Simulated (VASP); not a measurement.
Be, 1 atom in the cell. It takes space group I4/mmm (No. 139, tetragonal). The conventional cell has a = 2.539 Å, b = 2.539 Å, c = 2.425 Å, α = 90.00°, β = 90.00°, γ = 90.00°. Be (site symmetry 4/mmm) has 14 Be at 2.17 to 2.54 Å within 2.9 Å. 

```yaml
Program: VASP 6.6.1
Task: electric field gradients
Functional: PBE
Potentials_or_basis: VASP PAW PBE potentials, release 64 (Be)
Cutoff: 520 eV
k_mesh: 20 × 20 × 20
Occupations: tetrahedron
Spin: no spin polarisation
Dipole_correction: no
Further_INCAR_settings: ALGO = Normal; EDIFF = 1e-08; NBANDS = 7
```

Potentials or basis: VASP PAW PBE potentials, release 64 (Be).

Command:

```console
$ cat potpaw_PBE.64/Be/POTCAR > POTCAR
$ mpirun -np 1 vasp_std > vasp.out
```

Hardware: 1 thread of AMD EPYC 7R13 Processor (Zen 3) (shared host).

Q: Estimate the wall time of this run.

A: Wall time 26 s on 1 thread of AMD EPYC 7R13 Processor (Zen 3), with other jobs on the host, peak memory 0.13 GiB. Counts: scf iterations 12, k points 641.
